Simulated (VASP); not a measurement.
# TaS2 in VASP: single point with PBE+D3(BJ)

Aim: the single point of TaS2 with PBE+D3(BJ).

Everything below comes from runs of VASP 6.6.1. Logs are shortened: lines on timing, memory, paths and dates and some standing lists are left out, and cuts for length are marked.

### 1 The cell of the first run

The cell holds a slab with vacuum, 3 atoms: a = 3.260 Å, b = 3.260 Å, c = 25.900 Å, α = 90.00°, β = 90.00°, γ = 120.00°.

### 2 Single point, PBE+D3(BJ)

INCAR

```
PREC = Accurate ; ENCUT = 400
EDIFF = 1E-6 ; ISMEAR = 0
SIGMA = 0.04 ; LREAL = F
LASPH = T ; NELM = 120
ALGO = Normal ; ISIF = 2
LWAVE = F ; LCHARG = T
LDIPOL = T ; IDIPOL = 3
DIPOL = 0.5 0.5 0.360 ; GGA = PE
IVDW = 12 ; LELF = T
LVHAR = T ; LVACPOTAV = T
NBANDS = 18 ; GGA_COMPAT = F
NELMDL = -8
```

KPOINTS

```
regular mesh
0
Gamma
  12 12 1
```

POSCAR

```
TaS2
1.0
    3.2603121210      0.0000000000      0.0000000000
   -1.6301560605      2.8235131210      0.0000000000
    0.0000000000      0.0000000000     25.9000000000
S Ta
2 1
Direct
    0.6666666667      0.3333333333      0.2985361148
    0.6666666667      0.3333333333      0.4206821880
    0.3333333333      0.6666666667      0.3597193418
```

Potentials or basis: VASP PAW PBE potentials, release 64 (S, Ta_pv).

Launch:

```bash
$ cat potpaw_PBE.64/S/POTCAR potpaw_PBE.64/Ta_pv/POTCAR > POTCAR
$ mpirun -np 1 vasp_std > vasp.out
```

OUTCAR:

```text
PREC = Accurate
   ENCUT = 400
   EDIFF = 1E-6
   ISMEAR = 0
   LREAL = F
   LASPH = T
   NELM = 120
   ISIF = 2
   GGA = PE
   IVDW = 12
   NELMDL = -8
 IVDW          = 12

 ion  position               nearest neighbor table
   1  0.667  0.333  0.299-   3 2.46   3 2.46   3 2.46
   2  0.667  0.333  0.421-   3 2.46   3 2.46   3 2.46
   3  0.333  0.667  0.360-   2 2.46   2 2.46   2 2.46   1 2.46   1 2.46   1 2.46

  LATTYP: Found a hexagonal cell.
 ALAT       =     3.2603121210
 C/A-ratio  =     7.9440246942

  Lattice vectors:

 A1 = (   3.2603121210,   0.0000000000,   0.0000000000)
 A2 = (  -1.6301560605,   2.8235131210,   0.0000000000)
 A3 = (   0.0000000000,   0.0000000000,  25.9000000000)

Analysis of symmetry for initial positions (statically):
=====================================================================
 Subroutine PRICEL returns:
 Original cell was already a primitive cell.

 Routine SETGRP: Setting up the symmetry group for a
 hexagonal supercell.

 Subroutine GETGRP returns: Found  6 space group operations
 (whereof  6 operations were pure point group operations)
 out of a pool of 24 trial point group operations.

The static configuration has the point symmetry C_3v.

Analysis of symmetry for dynamics (positions and initial velocities):
=====================================================================
 Subroutine PRICEL returns:
 Original cell was already a primitive cell.

 Routine SETGRP: Setting up the symmetry group for a
 hexagonal supercell.

 Subroutine GETGRP returns: Found  6 space group operations
 (whereof  6 operations were pure point group operations)
 out of a pool of 24 trial point group operations.

The dynamic configuration has the point symmetry C_3v.

 Subroutine INISYM returns: Found  6 space group operations
 (whereof  6 operations are pure point group operations),
 and found     1 'primitive' translations

----------------------------------------------------------------------------------------

                                     Primitive cell

  volume of cell :     238.4233

  direct lattice vectors                    reciprocal lattice vectors
     3.260312121  0.000000000  0.000000000     0.306719100  0.177084355  0.000000000
    -1.630156061  2.823513121  0.000000000     0.000000000  0.354168710  0.000000000
     0.000000000  0.000000000 25.900000000     0.000000000  0.000000000  0.038610039

  length of vectors
     3.260312121  3.260312121 25.900000000     0.354168710  0.354168710  0.038610039

  position of ions in fractional coordinates (direct lattice)
     0.666666667  0.333333333  0.298536115
     0.666666667  0.333333333  0.420682188
     0.333333333  0.666666667  0.359719342

  ion indices of the primitive-cell ions
   primitive index   ion index
                 1           1
                 2           2
                 3           3

----------------------------------------------------------------------------------------

 KPOINTS: regular mesh

Automatic generation of k-mesh.
 Grid dimensions read from file:
 generate k-points for:   12   12    1

 Generating k-lattice:

  Cartesian coordinates                     Fractional coordinates (reciprocal lattice)
     0.025559925  0.014757030  0.000000000     0.083333333 -0.000000000  0.000000000
     0.000000000  0.029514059  0.000000000     0.000000000  0.083333333  0.000000000
     0.000000000  0.000000000  0.038610039     0.000000000  0.000000000  1.000000000

  Length of vectors
     0.029514059  0.029514059  0.038610039

  Shift w.r.t. Gamma in fractional coordinates (k-lattice)
     0.000000000  0.000000000  0.000000000

 Subroutine IBZKPT returns following result:
 ===========================================

 Found     19 irreducible k-points:

 Following reciprocal coordinates:
            Coordinates               Weight
  0.000000  0.000000  0.000000      1.000000
  0.083333 -0.000000  0.000000      6.000000
  0.166667 -0.000000  0.000000      6.000000
  0.250000 -0.000000  0.000000      6.000000
  0.333333 -0.000000  0.000000      6.000000
  0.416667 -0.000000  0.000000      6.000000
[... 11 lines left out ...]
  0.333333  0.250000  0.000000     12.000000
  0.333333  0.333333  0.000000      2.000000
   k-points           NKPTS =     19   k-points in BZ     NKDIM =     19   number of bands    NBANDS=     18
   number of dos      NEDOS =    301   number of ions     NIONS =      3
   total plane-waves  NPLWV = 103680
   dimension x,y,z NGX =    24 NGY =   24 NGZ =  180
   dimension x,y,z NGXF=    48 NGYF=   48 NGZF=  360
   ions per type =               2   1
   NGX,Y,Z   is equivalent  to a cutoff of  12.24, 12.24, 11.55 a.u.
   NGXF,Y,Z  is equivalent  to a cutoff of  24.48, 24.48, 23.11 a.u.
 SYSTEM =  unknown system
   PREC   = accura    normal or accurate (medium, high low for compatibility)
   ISTART =      0    job   : 0-new  1-cont  2-samecut
   ICHARG =      2    charge: 1-file 2-atom 10-const
   ISPIN  =      1    spin polarized calculation?
   LNONCOLLINEAR =      F non collinear calculations
   LSORBIT =      F    spin-orbit coupling
   LASPH  =      T    aspherical Exc in radial PAW
   ENCUT  =  400.0 eV  29.40 Ry    5.42 a.u.   5.32  5.32 42.24*2*pi/ulx,y,z
   NELM   =    120;   NELMIN=  2; NELMDL= -8     # of ELM steps
   EDIFF  = 0.1E-05   stopping-criterion for ELM
   LREAL  =      F    real-space projection
   EDIFFG = 0.1E-04   stopping-criterion for IOM
   NSW    =      0    number of steps for IOM
   IBRION =     -1    ionic relax: 0-MD 1-quasi-New 2-CG
   NFREE  =      0    steps in history (QN), initial steepest desc. (CG)
   ISIF   =      2    stress and relaxation
   ISYM   =      2    0-nonsym 1-usesym 2-fastsym
   POTIM  = 0.5000    time-step for ionic-motion
   TEBEG  =    0.0;   TEEND  =   0.0 temperature during run
   PSTRESS=    0.0 pullay stress
   NELECT =      23.0000    total number of electrons
   NUPDOWN=      -1.0000    fix difference up-down
   EMIN   =  10.00;   EMAX   =-10.00  energy-range for DOS
   EFERMI =   0.00;   METHOD = LEGACY
   ISMEAR =     0;   SIGMA  =   0.04  broadening in eV -4-tet -1-fermi 0-gaus
   EFERMI_NEDOS =   21; number of points for ismear=-14 and -15
   IALGO  =     38    algorithm
   IMIX   =      4    mixing-type and parameters
     AMIX     =   0.40;   BMIX     =  1.00
     AMIX_MAG =   1.60;   BMIX_MAG =  1.00
  volume/ion in A,a.u.               =      79.47       536.32
  Fermi-wavevector in a.u.,A,eV,Ry     =   0.750818  1.418840  7.669975  0.563727
  Thomas-Fermi vector in A             =   1.847656
   LORBIT       =      0    0 simple, 1 ext, 2 COOP (PROOUT), +10 PAW based schemes
   GGA     = PE    functional components
   LHFCALC =     F    Hartree Fock is set to
   AEXX    =    0.0000 exact exchange contribution
   IVDW    =    12    specifies the selected vdW correction
   LEPSILON=     F    determine dielectric tensor
   LRPA    =     F    only Hartree local field effects (RPA)
 non-spin polarized calculation
 Gauss-broadening in eV      SIGMA  =   0.04
  energy-cutoff  :      400.00
  volume of cell :      238.42
 maximum number of plane-waves:      4381
 NGX is ok and might be reduce to    24
   NGX = 11   NGY = 11   NGZ = 85

 number of electron      23.0000001 magnetization

 dipolmoment           0.000000      0.000000     -0.000688 electrons x Angstroem

 Free energy of the ion-electron system (eV)
  ---------------------------------------------------
  ext. energy  EPLUGINS =         0.00000000
  ---------------------------------------------------
  free energy    TOTEN  =       -23.15892915 eV

  energy without entropy =      -23.15732992  energy(sigma->0) =      -23.15812953

 E-fermi :  -3.3328     XC(G=0):  -2.9067

 val. band max:       -3.3453061572   @ k =   0.2500  -0.0000   0.0000
 cond. band min:      -3.2158401445   @ k =   0.3333   0.1667   0.0000
 fundamental gap:      0.1294660126
 Fermi energy:        -3.3328101852

 k-point     1 :       0.0000    0.0000    0.0000
  band No.  band energies     occupation
      1     -37.7078      2.00000
      2     -37.5484      2.00000
      3     -37.5484      2.00000
      4     -17.4600      2.00000
      5     -15.8992      2.00000
      6      -9.0627      2.00000
[... 10 lines left out ...]
     17       1.6707      0.00000
     18       2.2496      0.00000

 k-point     2 :       0.0833   -0.0000    0.0000
  band No.  band energies     occupation
      1     -37.7029      2.00000
      2     -37.5742      2.00000
      3     -37.5542      2.00000
      4     -17.3532      2.00000
      5     -15.8650      2.00000
      6      -8.9321      2.00000
[... 10 lines left out ...]
     17       2.0691      0.00000
     18       2.3849      0.00000

 k-point     3 :       0.1667   -0.0000    0.0000
  band No.  band energies     occupation
      1     -37.6895      2.00000
      2     -37.6441      2.00000
      3     -37.5702      2.00000
      4     -17.0506      2.00000
      5     -15.7682      2.00000
      6      -8.5777      2.00000
[... 10 lines left out ...]
     17       2.6517      0.00000
     18       2.7703      0.00000

 k-point     4 :       0.2500   -0.0000    0.0000
  band No.  band energies     occupation
      1     -37.7382      2.00000
      2     -37.6712      2.00000
      3     -37.5920      2.00000
      4     -16.6062      2.00000
      5     -15.6269      2.00000
      6      -8.1986      2.00000
[... 10 lines left out ...]
     17       3.2095      0.00000
     18       3.3635      0.00000

 k-point     5 :       0.3333   -0.0000    0.0000
  band No.  band energies     occupation
      1     -37.8305      2.00000
      2     -37.6528      2.00000
      3     -37.6137      2.00000
      4     -16.1122      2.00000
      5     -15.4731      2.00000
      6      -8.4787      2.00000
[... 10 lines left out ...]
     17       3.5530      0.00000
     18       4.0512      0.00000

 k-point     6 :       0.4167   -0.0000    0.0000
  band No.  band energies     occupation
      1     -37.8971      2.00000
      2     -37.6393      2.00000
      3     -37.6295      2.00000
      4     -15.7049      2.00000
      5     -15.3507      2.00000
      6      -8.9679      2.00000
[... 10 lines left out ...]
     17       2.8710      0.00000
     18       4.4922      0.00000

 k-point     7 :       0.5000   -0.0000    0.0000
  band No.  band energies     occupation
      1     -37.9212      2.00000
      2     -37.6352      2.00000
      3     -37.6344      2.00000
      4     -15.5425      2.00000
      5     -15.3034      2.00000
      6      -9.1637      2.00000
[... 10 lines left out ...]
     17       2.2796      0.00000
     18       4.6870      0.00000

 k-point     8 :       0.0833    0.0833    0.0000
  band No.  band energies     occupation
      1     -37.6938      2.00000
      2     -37.6208      2.00000
      3     -37.5665      2.00000
      4     -17.1484      2.00000
      5     -15.7994      2.00000
      6      -8.6866      2.00000
[... 10 lines left out ...]
     17       2.5160      0.00000
     18       2.6458      0.00000
[... 124 lines left out ...]
     17       4.1501      0.00000
     18       4.4806      0.00000

 k-point    15 :       0.3333    0.1667    0.0000
  band No.  band energies     occupation
      1     -37.8749      2.00000
      2     -37.6837      2.00000
      3     -37.6344      2.00000
      4     -15.5590      2.00000
      5     -15.2874      2.00000
      6      -8.6430      2.00000
[... 10 lines left out ...]
     17       3.3937      0.00000
     18       5.0080      0.00000

 k-point    16 :       0.4167    0.1667    0.0000
  band No.  band energies     occupation
      1     -37.8909      2.00000
      2     -37.6938      2.00000
      3     -37.6301      2.00000
      4     -15.4166      2.00000
      5     -15.2419      2.00000
      6      -8.7675      2.00000
[... 10 lines left out ...]
     17       2.8601      0.00000
     18       5.4784      0.00000

 k-point    17 :       0.2500    0.2500    0.0000
  band No.  band energies     occupation
      1     -37.8529      2.00000
      2     -37.7064      2.00000
      3     -37.6344      2.00000
      4     -15.5644      2.00000
      5     -15.2821      2.00000
      6      -8.3939      2.00000
[... 10 lines left out ...]
     17       3.9488      0.00000
     18       4.8969      0.00000

 k-point    18 :       0.3333    0.2500    0.0000
  band No.  band energies     occupation
      1     -37.8573      2.00000
      2     -37.7438      2.00000
      3     -37.6276      2.00000
      4     -15.3439      2.00000
      5     -15.2044      2.00000
      6      -8.3610      2.00000
[... 10 lines left out ...]
     17       3.5091      0.00000
     18       4.7744      0.00000

 k-point    19 :       0.3333    0.3333    0.0000
  band No.  band energies     occupation
      1     -37.8288      2.00000
      2     -37.7879      2.00000
      3     -37.6252      2.00000
      4     -15.2640      2.00000
      5     -15.1713      2.00000
      6      -8.3924      2.00000
[... 10 lines left out ...]
     17       3.7853      0.00000
     18       4.1945      0.00000

------------------------ aborting loop because EDIFF is reached ----------------------------------------

 Edisp (eV)   -0.89231

 E8    (eV) :    -0.4070

  FORCE on cell =-STRESS in cart. coord.  units (eV):
  Direction    XX          YY          ZZ          XY          YZ          ZX
  --------------------------------------------------------------------------------------
  -------------------------------------------------------------------------------------
  Total       1.56893     1.56893     0.10013     0.00000     0.00000     0.00000
  in kB      10.54304    10.54304     0.67286     0.00000     0.00000     0.00000
  external pressure =        7.25 kB  Pullay stress =        0.00 kB

 VOLUME and BASIS-vectors are now :
 -----------------------------------------------------------------------------
  energy-cutoff  :      400.00
  volume of cell :      238.42
      direct lattice vectors                 reciprocal lattice vectors
     3.260312121  0.000000000  0.000000000     0.306719100  0.177084355  0.000000000
    -1.630156061  2.823513121  0.000000000     0.000000000  0.354168710  0.000000000
     0.000000000  0.000000000 25.900000000     0.000000000  0.000000000  0.038610039

 POSITION                                       TOTAL-FORCE (eV/Angst)
 -----------------------------------------------------------------------------------
      1.63016      0.94117      7.73209         0.000000     -0.000000     -0.004343
      1.63016      0.94117     10.89567         0.000000      0.000000      0.075973
     -0.00000      1.88234      9.31673        -0.000000      0.000000     -0.071630
 -----------------------------------------------------------------------------------
    total drift:                               -0.000000      0.000000      0.000091

  FREE ENERGIE OF THE ION-ELECTRON SYSTEM (eV)
  ---------------------------------------------------
  free  energy   TOTEN  =       -24.0512421819 eV

  energy  without entropy=      -24.0496429559  energy(sigma->0) =      -24.05044257

 vacuum level on the upper side and lower side of the slab         2.543         2.557
```

Wall time 89 s (1 thread of Intel Xeon Platinum 8259CL at 2.50GHz (Skylake/Cascade Lake), shared host); peak memory 0.33 GiB.

What came out:

| Quantity | Value |
| --- | --- |
| Free energy | -24.0512 eV |
| Largest force | 0.076 eV/Å |
| Band gap on the k mesh | zero (an odd number of electrons rules out a gap without spin polarisation) |
| Dispersion energy per atom | -0.297 eV |

Forces in eV/Å, atoms in the order of the input:
```
S    0.000  0.000 -0.004
S    0.000  0.000  0.076
Ta   0.000  0.000 -0.072
```

Levels at points of the mesh, in eV from the Fermi level:
```csv
k point,band 7,band 8,band 9,band 10,band 11,band 12,band 13,band 14,band 15,band 16
"(0.00, 0.00, 0.00)",-2.23,-2.23,-1.69,-1.07,-1.07,0.89,3.50,3.50,3.51,3.51
"(0.50, 0.00, 0.00)",-4.52,-3.83,-2.80,-1.67,-1.02,-0.27,4.02,4.34,4.60,5.47
```

Caveat: spin-orbit coupling is left out, which moves the levels of the heavy elements.
